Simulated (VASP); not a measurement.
C21O, 22 atoms in the cell. The cell holds a slab with vacuum, 22 atoms: a = 4.930 Å, b = 6.611 Å, c = 23.046 Å, α = 90.00°, β = 90.00°, γ = 90.00°. 

- Program: VASP 6.6.1
- Task: single point
- Functional: PBE
- Dispersion: D3(BJ)
- Potentials or basis: VASP PAW PBE potentials, release 64 (C, O)
- Cutoff: 520 eV
- k mesh: 6 × 4 × 1
- Occupations: gaussian, width 0.05 eV
- Spin: no spin polarisation
- Dipole correction: yes
- Further INCAR settings: LREAL = Auto; ALGO = Normal; EDIFF = 1e-07; NBANDS = 62

Potentials or basis: VASP PAW PBE potentials, release 64 (C, O).

Launch:

```console
$ cat potpaw_PBE.64/C/POTCAR potpaw_PBE.64/O/POTCAR > POTCAR
$ mpirun -np 1 vasp_std > vasp.out
```

Hardware: 1 thread of Intel(R) Xeon(R) Platinum 8488C (Sapphire Rapids), with other jobs on the host.

Question: Estimate the wall time of this run.

Answer: Wall time 18 min on 1 thread of Intel(R) Xeon(R) Platinum 8488C (Sapphire Rapids), with other jobs on the host, peak memory 0.9 GiB. Counts: scf iterations 33, k points 14.
